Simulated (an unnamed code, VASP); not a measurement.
**Two plane-wave programs on Sn2PbO3**

```
CELL_PARAMETERS angstrom
3.93881 -0.00020 0.00396
-0.00037 3.90686 -0.00518
0.01558 -0.02106 15.91752
ATOMIC_POSITIONS crystal
Sn 0.00055 0.49840 0.75448
Sn 0.50092 0.99984 0.92840
Sn 0.99916 0.50266 0.07186
Sn 0.49960 0.00046 0.24539
Pb 0.50222 0.99652 0.60478
Pb 0.99767 0.50149 0.39508
O 0.50160 0.49694 0.68362
O 0.00160 0.99729 0.68266
O 0.50056 0.50239 0.00056
O 0.99960 0.00169 0.99965
O 0.99827 0.00096 0.31629
O 0.49826 0.50137 0.31723
```

Change from the starting cell: cell x1, atoms moved at random (sigma 0.05 Å) and cell strained at random (1.5 %), then relaxed without symmetry.

Alike in both runs: functional PBE; k mesh 4 × 4 × 1; occupations gaussian, width 0.1 eV; no spin polarisation.

The unnamed code relaxed the structure, and its values are those at the end. VASP's run is a single point on that final structure, the one shown.

```csv
,VASP,unnamed code
version,VASP 6.6.1,unnamed code
potentials or method,"VASP PAW PBE potentials, release 64 (Sn_d, Pb_d, O)","scalar-relativistic, plane waves, PAW"
plane-wave cutoff (eV),600,420
valence electrons in the cell,120,120
```

The unnamed code gave:

```
gap on the k mesh at the Fermi level (eV) : 0.89
least direct gap on the mesh (eV)         : 1.29
pressure (GPa)                            : 0.0
rms of the force components (eV/Å)        : 0.010
```

Task: Estimate VASP's values.

Result: gap on the k mesh at the Fermi level (eV): 0.89; least direct gap on the mesh (eV): 1.27; pressure (GPa): 0.1; rms of the force components (eV/Å): 0.025.

Spin-orbit coupling is off throughout.

Run times:

|  | unnamed code | VASP |
| --- | --- | --- |
| wall time | 132 s | not given |
| run on | 1 thread | 1 core |
| processor | AMD EPYC 7R43 (Zen 3) | virtual AMD Turin |
| launch command | `dft run input.yaml --threads 1 --pin off --max-ram 2560MiB --backend cpu --events-out ev --progress --plain --runs-dir out` | `mpirun -np 1 vasp_std > vasp.out` |

Each run was timed once on a host shared with other jobs, which can slow it. The unnamed code's time covers its whole relaxation, of 6 steps. The unnamed code was a development build.
